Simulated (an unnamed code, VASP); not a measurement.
Two plane-wave programs on SiF

INCAR

```
ALGO = Normal
EDIFF = 1E-7
EDIFFG = -0.04
ENCUT = 600
GGA = PE
GGA_COMPAT = F
IBRION = 2
ISIF = 3
ISMEAR = 0
ISPIN = 2
LASPH = T
LCHARG = F
LORBIT = 11
LREAL = F
LWAVE = F
MAGMOM = 0 1
NELM = 200
NELMIN = 4
NSW = 90
PREC = Accurate
SIGMA = 0.1
```

KPOINTS

```
k-points
0
Gamma
  6 6 6
```

POSCAR

```
SiF
1.0
    3.2928852300      0.0000000000      0.0000000000
    0.0000000000      3.2928852300      0.0000000000
    0.0000000000      0.0000000000      3.2928852300
Si F
1 1
Direct
    0.5000000000      0.5000000000      0.5000000000
    0.0000000000      0.0000000000      0.0000000000
```

Input for the unnamed code:

```yaml
crystal:
  lattice:
    - [3.29288523, 0.0, 0.0]
    - [0.0, 3.29288523, 0.0]
    - [0.0, 0.0, 3.29288523]
  atoms:
    - { symbol: Si, position: [0.5, 0.5, 0.5] }
    - { symbol: F, position: [0.0, 0.0, 0.0], spin: 1.0 }
basis:
  ecutwfc: 420
kpoints:
  mp_grid: { grid: [6, 6, 6] }
hamiltonian:
  xc: pbe
scf:
  occupations: { method: gaussian, width: 0.1 }
  lower_state_search: "off"
output:
  forces: true
  stress: true
  eigenvalues: true
  populations: true
magnetization:
  spin_polarized: true
relax:
  adjacent_minimum: "off"
  f_tol: 0.04
  max_steps: 70
  cell: { stress_tol: 0.4 }
```

Change from the starting cell: species swapped into the YMg type (Pm-3m, No. 221).

Alike in both runs: task relaxation of cell and atoms; functional PBE; k mesh 6 × 6 × 6; occupations gaussian, width 0.1 eV; collinear spin.

|  | VASP | unnamed code |
| --- | --- | --- |
| version | VASP 6.6.1 | unnamed code |
| potentials or method | VASP PAW PBE potentials, release 64 (Si, F), cutoff 600 eV | scalar-relativistic, plane waves, PAW |
| valence electrons in the cell | 11 | 11 |

The unnamed code gave:

- gap on the k mesh at the Fermi level, each at its own relaxed structure (eV): none
- net moment per atom (μB): 0.27
- size of the moment on the site where the two differ most (μB): 0.23
- relaxed volume (Å³/atom): 14.01
- relaxed cell length with the largest relative difference (Å): 3.037

Q: Which values does VASP return?

A: gap on the k mesh at the Fermi level, each at its own relaxed structure (eV): none; net moment per atom (μB): 0.00; size of the moment on the site where the two differ most (μB): 0.00; relaxed volume (Å³/atom): 13.85; relaxed cell length with the largest relative difference (Å): 3.026.

The net moments are unlike, so the other rows may belong to different states. Site moments also hang on the region over which each program counts them. A gap of «none» marks a metal or a gap that the smearing closes.

Noted on VASP's run: the volume moved by over 15 %.

How long it took:

|  | unnamed code | VASP |
| --- | --- | --- |
| wall time | 8 s | not given |
| run on | 1 thread | 1 core |
| processor | Arm Neoverse V2 | AMD EPYC 7R13 |
| launch command | `dft run input.yaml --threads 1 --pin off --max-ram 2560MiB --backend cpu --events-out ev --progress --plain --runs-dir out` | `mpirun -np 1 vasp_std > vasp.out` |

Each time is that of a single run on a shared host, so it is rough. The unnamed code's time covers its whole relaxation, of 7 steps. The unnamed code was a development build. These times show the scale of the cost.
